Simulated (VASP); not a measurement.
# BaZrO3 in VASP: notebook

Runs on BaZrO3. Level: PBE. Tasks: relaxation of cell and atoms, single point.

Program: VASP 6.6.1. These are calculated values, not measurements. Logs are shortened: lines on timing, memory, paths and dates and some standing lists are left out, and cuts for length are marked.

## 1. The cell of the first run

Symmetry: Pm-3m, No. 221, cubic system. Conventional cell: a = 4.227 Å, b = 4.227 Å, c = 4.227 Å, α = 90.00°, β = 90.00°, γ = 90.00°. Ba (site symmetry m-3m) has 12 O at 2.99 Å and 8 Zr at 3.66 Å within 3.9 Å. Zr (site symmetry m-3m) has 6 O at 2.11 Å within 2.8 Å. Within 2.8 Å of O (site symmetry 4/mmm) lie 2 Zr at 2.11 Å.

## 2. Relaxation of cell and atoms, PBE

INCAR

```
ALGO = Normal ; EDIFF = 1E-7
EDIFFG = -0.01 ; ENCUT = 600
GGA = PE ; IBRION = 2
ISIF = 3 ; ISMEAR = 0
LASPH = T ; LCHARG = F
LREAL = F ; LWAVE = F
NELM = 100 ; NSW = 100
PREC = Accurate ; SIGMA = 0.02
```

KPOINTS

```
k-points
0
Gamma
  6 6 6
```

POSCAR

```
BaZrO3
1.0
    4.2269242802      0.0000000000      0.0000000000
    0.0000000000      4.2269242802      0.0000000000
    0.0000000000      0.0000000000      4.2269242802
Ba Zr O
1 1 3
Direct
    0.0000000000      0.0000000000      0.0000000000
    0.5000000000      0.5000000000      0.5000000000
    0.0000000000      0.5000000000      0.5000000000
    0.5000000000      0.0000000000      0.5000000000
    0.5000000000      0.5000000000      0.0000000000
```

Potentials or basis: VASP PAW PBE potentials, release 64 (Ba_sv, Zr_sv, O).

Command:

```bash
$ cat potpaw_PBE.64/Ba_sv/POTCAR potpaw_PBE.64/Zr_sv/POTCAR potpaw_PBE.64/O/POTCAR > POTCAR
$ mpirun -np 1 vasp_std > vasp.out
```

OUTCAR:

```text
EDIFF = 1E-7
   EDIFFG = -0.01
   ENCUT = 600
   GGA = PE
   IBRION = 2
   ISIF = 3
   ISMEAR = 0
   LASPH = T
   LREAL = F
   NELM = 100
   NSW = 100
   PREC = Accurate

 ion  position               nearest neighbor table
   1  0.000  0.000  0.000-   3 2.99   4 2.99   5 2.99   3 2.99   4 2.99   3 2.99   5 2.99   3 2.99
                             4 2.99   5 2.99   4 2.99   5 2.99   2 3.66   2 3.66   2 3.66   2 3.66
   2  0.500  0.500  0.500-   3 2.11   4 2.11   5 2.11   5 2.11   4 2.11   3 2.11   1 3.66   1 3.66
                             1 3.66   1 3.66   1 3.66   1 3.66   1 3.66   1 3.66
   3  0.000  0.500  0.500-   2 2.11   2 2.11   1 2.99   1 2.99   1 2.99   1 2.99
   4  0.500  0.000  0.500-   2 2.11   2 2.11   1 2.99   1 2.99   1 2.99   1 2.99
   5  0.500  0.500  0.000-   2 2.11   2 2.11   1 2.99   1 2.99   1 2.99   1 2.99

  LATTYP: Found a simple cubic cell.
 ALAT       =     4.2269242802

  Lattice vectors:

 A1 = (   4.2269242802,   0.0000000000,   0.0000000000)
 A2 = (   0.0000000000,   4.2269242802,   0.0000000000)
 A3 = (   0.0000000000,   0.0000000000,   4.2269242802)

Analysis of symmetry for initial positions (statically):
=====================================================================
 Subroutine PRICEL returns:
 Original cell was already a primitive cell.

 Routine SETGRP: Setting up the symmetry group for a
 simple cubic supercell.

 Subroutine GETGRP returns: Found 48 space group operations
 (whereof 48 operations were pure point group operations)
 out of a pool of 48 trial point group operations.

The static configuration has the point symmetry O_h .

Analysis of symmetry for dynamics (positions and initial velocities):
=====================================================================
 Subroutine PRICEL returns:
 Original cell was already a primitive cell.

 Routine SETGRP: Setting up the symmetry group for a
 simple cubic supercell.

 Subroutine GETGRP returns: Found 48 space group operations
 (whereof 48 operations were pure point group operations)
 out of a pool of 48 trial point group operations.

The dynamic configuration has the point symmetry O_h .

 Subroutine INISYM returns: Found 48 space group operations
 (whereof 48 operations are pure point group operations),
 and found     1 'primitive' translations

----------------------------------------------------------------------------------------

                                     Primitive cell

  volume of cell :      75.5220

  direct lattice vectors                    reciprocal lattice vectors
     4.226924280  0.000000000  0.000000000     0.236578641  0.000000000  0.000000000
     0.000000000  4.226924280  0.000000000     0.000000000  0.236578641  0.000000000
     0.000000000  0.000000000  4.226924280     0.000000000  0.000000000  0.236578641

  length of vectors
     4.226924280  4.226924280  4.226924280     0.236578641  0.236578641  0.236578641

  position of ions in fractional coordinates (direct lattice)
     0.000000000  0.000000000  0.000000000
     0.500000000  0.500000000  0.500000000
     0.000000000  0.500000000  0.500000000
     0.500000000  0.000000000  0.500000000
     0.500000000  0.500000000  0.000000000

  ion indices of the primitive-cell ions
   primitive index   ion index
                 1           1
                 2           2
                 3           3
                 4           4
                 5           5

----------------------------------------------------------------------------------------

 KPOINTS: k-points

Automatic generation of k-mesh.
 Grid dimensions read from file:
 generate k-points for:    6    6    6

 Generating k-lattice:

  Cartesian coordinates                     Fractional coordinates (reciprocal lattice)
     0.039429773  0.000000000  0.000000000     0.166666667  0.000000000  0.000000000
     0.000000000  0.039429773  0.000000000     0.000000000  0.166666667  0.000000000
     0.000000000  0.000000000  0.039429773     0.000000000  0.000000000  0.166666667

  Length of vectors
     0.039429773  0.039429773  0.039429773

  Shift w.r.t. Gamma in fractional coordinates (k-lattice)
     0.000000000  0.000000000  0.000000000

 Subroutine IBZKPT returns following result:
 ===========================================

 Found     20 irreducible k-points:

 Following reciprocal coordinates:
            Coordinates               Weight
  0.000000  0.000000  0.000000      1.000000
  0.166667  0.000000  0.000000      6.000000
  0.333333  0.000000  0.000000      6.000000
  0.500000  0.000000  0.000000      3.000000
  0.166667  0.166667  0.000000     12.000000
  0.333333  0.166667  0.000000     24.000000
[... 12 lines left out ...]
  0.500000  0.500000  0.333333      6.000000
  0.500000  0.500000  0.500000      1.000000
   k-points           NKPTS =     20   k-points in BZ     NKDIM =     20   number of bands    NBANDS=     24
   number of dos      NEDOS =    301   number of ions     NIONS =      5
   total plane-waves  NPLWV =  46656
   dimension x,y,z NGX =    36 NGY =   36 NGZ =   36
   dimension x,y,z NGXF=    72 NGYF=   72 NGZF=   72
   ions per type =               1   1   3
   NGX,Y,Z   is equivalent  to a cutoff of  14.16, 14.16, 14.16 a.u.
   NGXF,Y,Z  is equivalent  to a cutoff of  28.32, 28.32, 28.32 a.u.
 SYSTEM =  unknown system
   PREC   = accura    normal or accurate (medium, high low for compatibility)
   ISTART =      0    job   : 0-new  1-cont  2-samecut
   ICHARG =      2    charge: 1-file 2-atom 10-const
   ISPIN  =      1    spin polarized calculation?
   LNONCOLLINEAR =      F non collinear calculations
   LSORBIT =      F    spin-orbit coupling
   LASPH  =      T    aspherical Exc in radial PAW
   ENCUT  =  600.0 eV  44.10 Ry    6.64 a.u.   8.44  8.44  8.44*2*pi/ulx,y,z
   NELM   =    100;   NELMIN=  2; NELMDL= -5     # of ELM steps
   EDIFF  = 0.1E-06   stopping-criterion for ELM
   LREAL  =      F    real-space projection
   EDIFFG = -.1E-01   stopping-criterion for IOM
   NSW    =    100    number of steps for IOM
   IBRION =      2    ionic relax: 0-MD 1-quasi-New 2-CG
   NFREE  =      1    steps in history (QN), initial steepest desc. (CG)
   ISIF   =      3    stress and relaxation
   ISYM   =      2    0-nonsym 1-usesym 2-fastsym
   POTIM  = 0.5000    time-step for ionic-motion
   TEBEG  =    0.0;   TEEND  =   0.0 temperature during run
   PSTRESS=    0.0 pullay stress
   NELECT =      40.0000    total number of electrons
   NUPDOWN=      -1.0000    fix difference up-down
   EMIN   =  10.00;   EMAX   =-10.00  energy-range for DOS
   EFERMI =   0.00;   METHOD = LEGACY
   ISMEAR =     0;   SIGMA  =   0.02  broadening in eV -4-tet -1-fermi 0-gaus
   EFERMI_NEDOS =   21; number of points for ismear=-14 and -15
   IALGO  =     38    algorithm
   IMIX   =      4    mixing-type and parameters
     AMIX     =   0.40;   BMIX     =  1.00
     AMIX_MAG =   1.60;   BMIX_MAG =  1.00
  volume/ion in A,a.u.               =      15.10       101.93
  Fermi-wavevector in a.u.,A,eV,Ry     =   1.324556  2.503048 23.870726  1.754449
  Thomas-Fermi vector in A             =   2.454082
   LORBIT       =      0    0 simple, 1 ext, 2 COOP (PROOUT), +10 PAW based schemes
   GGA     = PE    functional components
   LHFCALC =     F    Hartree Fock is set to
   AEXX    =    0.0000 exact exchange contribution
   IVDW    =     0    specifies the selected vdW correction
   LEPSILON=     F    determine dielectric tensor
   LRPA    =     F    only Hartree local field effects (RPA)
 conjugate gradient relaxation of ions
 non-spin polarized calculation
 Gauss-broadening in eV      SIGMA  =   0.02
  energy-cutoff  :      600.00
  volume of cell :       75.52
 maximum number of plane-waves:      2560
 NGX is ok and might be reduce to    36
   NGX = 17   NGY = 17   NGZ = 17

--------------------------------------- Ionic step        1  -------------------------------------------

 number of electron      40.0000022 magnetization

 Free energy of the ion-electron system (eV)
  ---------------------------------------------------
  ext. energy  EPLUGINS =         0.00000000
  ---------------------------------------------------
  free energy    TOTEN  =       -41.73088755 eV

  energy without entropy =      -41.73088755  energy(sigma->0) =      -41.73088755

------------------------ aborting loop because EDIFF is reached ----------------------------------------

  FORCE on cell =-STRESS in cart. coord.  units (eV):
  Direction    XX          YY          ZZ          XY          YZ          ZX
  --------------------------------------------------------------------------------------
  -------------------------------------------------------------------------------------
  Total        0.3883585      0.3883585      0.3883585      0.0000000     -0.0000000      0.0000000
  in kB        8.2389144      8.2389144      8.2389144      0.0000000     -0.0000000      0.0000000
  external PRESSURE =       8.2389144 kB  Pullay stress =       0.0000000 kB
[... 63 lines left out ...]
  energy  without entropy=      -41.7307580851  energy(sigma->0) =      -41.73075809

--------------------------------------- Ionic step        3  -------------------------------------------

 number of electron      40.0000023 magnetization

 Free energy of the ion-electron system (eV)
  ---------------------------------------------------
  ext. energy  EPLUGINS =         0.00000000
  ---------------------------------------------------
  free energy    TOTEN  =       -41.73193611 eV

  energy without entropy =      -41.73193611  energy(sigma->0) =      -41.73193611

 E-fermi :   3.8042     XC(G=0): -10.6162

 val. band max:        3.5706114395   @ k =   0.5000   0.5000   0.5000
 cond. band min:       6.6924547606   @ k =   0.0000   0.0000   0.0000
 fundamental gap:      3.1218433212
 Fermi energy:         3.8042475878

 k-point     1 :       0.0000    0.0000    0.0000
  band No.  band energies     occupation
      1     -43.6404      2.00000
      2     -21.8394      2.00000
      3     -21.7611      2.00000
      4     -21.7611      2.00000
      5     -21.7611      2.00000
      6     -12.7466      2.00000
[... 561 lines left out ...]
  FREE ENERGIE OF THE ION-ELECTRON SYSTEM (eV)
  ---------------------------------------------------
  free  energy   TOTEN  =       -41.7319361111 eV

  energy  without entropy=      -41.7319361111  energy(sigma->0) =      -41.73193611

 reached required accuracy - stopping structural energy minimisation
```

Run time: 72 s. Hardware: 1 thread of AMD EPYC 9R45 (Zen 5), shared host; peak memory 0.21 GiB.

Results:

| Property | Result |
| --- | --- |
| Free energy | -41.7319 eV |
| Relaxed volume | 15.19 Å³/atom |
| Relaxed cell | a = 4.235 Å, b = 4.235 Å, c = 4.235 Å, α = 90.00°, β = 90.00°, γ = 90.00° |
| Space group after relaxing (to 0.05 Å) | Pm-3m (No. 221) |
| Energy gained by relaxing | 0.2 meV/atom |
| Ionic steps | 3 |
| Pressure after relaxing | 0.0 GPa |
| Band gap on the k mesh | 3.12 eV, indirect (least direct gap 3.38 eV) |

The path:
| step | energy change (eV) | largest force (eV/Å) | pressure (GPa) | volume (Å³) |
| --- | --- | --- | --- | --- |
| 1 | 0.0000 | 0.0000 | 0.82 | 75.52 |
| 2 | 0.0001 | 0.0000 | -0.85 | 76.37 |
| 3 | -0.0010 | 0.0000 | 0.01 | 75.93 |

Final structure:
```cif
data_structure
_symmetry_space_group_name_H-M 'P 1'
_symmetry_Int_Tables_number 1
_cell_length_a 4.2346
_cell_length_b 4.2346
_cell_length_c 4.2346
_cell_angle_alpha 90.000
_cell_angle_beta 90.000
_cell_angle_gamma 90.000
_cell_volume 75.93
loop_
_atom_site_label
_atom_site_type_symbol
_atom_site_fract_x
_atom_site_fract_y
_atom_site_fract_z
_atom_site_occupancy
Ba1 Ba 0.00000 0.00000 0.00000 1
Zr1 Zr 0.50000 0.50000 0.50000 1
O1 O 0.00000 0.50000 0.50000 1
O2 O 0.50000 0.00000 0.50000 1
O3 O 0.50000 0.50000 0.00000 1
```

Levels at points of the mesh, in eV from the valence-band top:
| k point | band 16 | band 17 | band 18 | band 19 | band 20 | band 21 | band 22 | band 23 | band 24 |
| --- | --- | --- | --- | --- | --- | --- | --- | --- | --- |
| (0.00, 0.00, 0.00) | -0.94 | -0.94 | -0.26 | -0.26 | -0.26 | 3.12 | 3.12 | 3.12 | 4.62 |
| (0.50, 0.00, 0.00) | -1.69 | -1.69 | -1.60 | -0.49 | -0.49 | 3.54 | 5.51 | 5.51 | 6.32 |
| (0.50, 0.50, 0.00) | -2.31 | -0.93 | -0.93 | -0.86 | -0.07 | 5.48 | 5.48 | 6.28 | 6.31 |
| (0.50, 0.50, 0.50) | -2.52 | -2.52 | 0.00 | 0.00 | 0.00 | 5.86 | 5.86 | 5.86 | 6.74 |

Caveat: spin-orbit coupling is left out, which moves the levels of the heavy elements.

[end of part 1 of 2]
